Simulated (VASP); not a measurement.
Write the native input for VASP 6.6.1 that does the following.

```yaml
Task: single point
Functional: PBE
Potentials_or_basis: VASP PAW PBE potentials, release 64 (Al, In_d, Sb)
Cutoff: 520 eV
k_mesh: 4 × 2 × 2
Occupations: gaussian, width 0.1 eV
Spin: no spin polarisation
Dipole_correction: no
Further_INCAR_settings: ALGO = Normal; EDIFF = 1e-07; NBANDS = 46
```

The structure of Al2InSb3 lies in POSCAR:

```
Al2InSb3
1.0
    2.2598152111     -3.9152943263     -0.0004132226
   -6.7089563972     -3.8727690154     -0.0231831146
   -0.0263932872     -0.0180212712    -10.9998776368
Al In Sb
4 2 6
Direct
    0.5000523811      0.8331225927      0.5890929254
    0.0001877850      0.3331603495      0.5891543500
    0.0002484680      0.6667530697      0.9117880307
    0.5001446395      0.1667055175      0.9117602495
    0.0002135281     -0.0003149783      0.2484514848
    0.4992504489      0.4996318388      0.2483974275
    0.0001318540      0.0003618414      0.9885015358
    0.5001609358      0.5003207694      0.9884576177
    0.5001371382      0.8332937014      0.3456328991
   -0.0007140872      0.3333519411      0.3456878963
    0.0000254921      0.6668292933      0.6665527250
    0.5001614165      0.1667840637      0.6665228585
```

The input as run:

INCAR

```
PREC = Accurate ; ENCUT = 520
EDIFF = 1E-7 ; ISMEAR = 0
SIGMA = 0.1 ; LREAL = F
LASPH = T ; NELM = 100
ALGO = Normal ; ISIF = 2
LWAVE = F ; LCHARG = T
GGA = PE ; LELF = T
LVHAR = T ; NBANDS = 46
```

KPOINTS

```
Automatic mesh
0
Gamma
  4 2 2
```

Potentials or basis: VASP PAW PBE potentials, release 64 (Al, In_d, Sb).

The run is started by

```console
$ cat potpaw_PBE.64/Al/POTCAR potpaw_PBE.64/In_d/POTCAR potpaw_PBE.64/Sb/POTCAR > POTCAR
$ mpirun -np 1 vasp_std > vasp.out
```

Results of the run:

```
Pressure               : 0.1 GPa
Largest force          : 0.022 eV/Å
Band gap on the k mesh : 0.43 eV
```

Caveat: semilocal functionals underestimate gaps, and a narrow one can read as zero; spin-orbit coupling is left out, which moves the levels of the heavy elements.

Run time: 2.8 min on 1 thread of AMD EPYC 9R45 96-Core Processor (Zen 5) (shared host), peak memory 0.52 GiB.
